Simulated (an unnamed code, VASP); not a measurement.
Two plane-wave programs on Ti2O3

```
Ti O
1.0
     2.57450    1.48639    4.54733
    -2.57450    1.48639    4.54733
     0.00000   -2.97278    4.54733
Ti O
4 6
Cartesian
  0.0000 0.0000 11.5275
  0.0000 0.0000 8.9355
  0.0000 0.0000 2.1145
  0.0000 0.0000 4.7065
  -0.9423 -1.4864 5.6842
  1.7584 -0.0728 5.6842
  -0.8161 1.5592 5.6842
  0.9423 1.4864 7.9578
  -1.7584 0.0728 7.9578
  0.8161 -1.5592 7.9578
```

Alike in both runs: task single point; functional PBEsol; k mesh 12 × 12 × 12; occupations methfessel-paxton of order 1, width 0.02 eV; no spin polarisation.

|  | VASP | unnamed code |
| --- | --- | --- |
| version | VASP 6.6.1 | unnamed code |
| potentials or method | VASP PAW PBE potentials, release 64 (Ti_sv, O) | scalar-relativistic, plane waves, PAW |
| plane-wave cutoff (eV) | 520 | 420 |
| valence electrons in the cell | 84 | 84 |

```csv
,VASP,unnamed code,unnamed code less VASP
gap on the k mesh at the Fermi level (eV),none,none,-
pressure (GPa),-5.9,-6.5,-0.65
"traceless stress, the component that is largest in VASP (GPa)",4.23,4.18,-0.044
rms of the force components (eV/Å),0.130,0.134,+0.0036
```

VASP's potentials were made for PBE, not for PBEsol. Atom by atom the forces differ by 0.013 eV/Å (rms over components). A gap of «none» marks a metal or a gap that the smearing closes.

How long it took:

- unnamed code: 51 s of wall time on 2 threads of an Intel Xeon at 2.5 GHz (Skylake/Cascade Lake), started by `dft run input.yaml --threads 2 --pin off --max-ram 5120MiB --backend cpu --events-out ev --progress --plain --runs-dir out`.

Each time is that of a single run on a host shared with other jobs, which can slow it. A time includes anything else that the run computed. The unnamed code was a development build. These times show the scale of the cost.
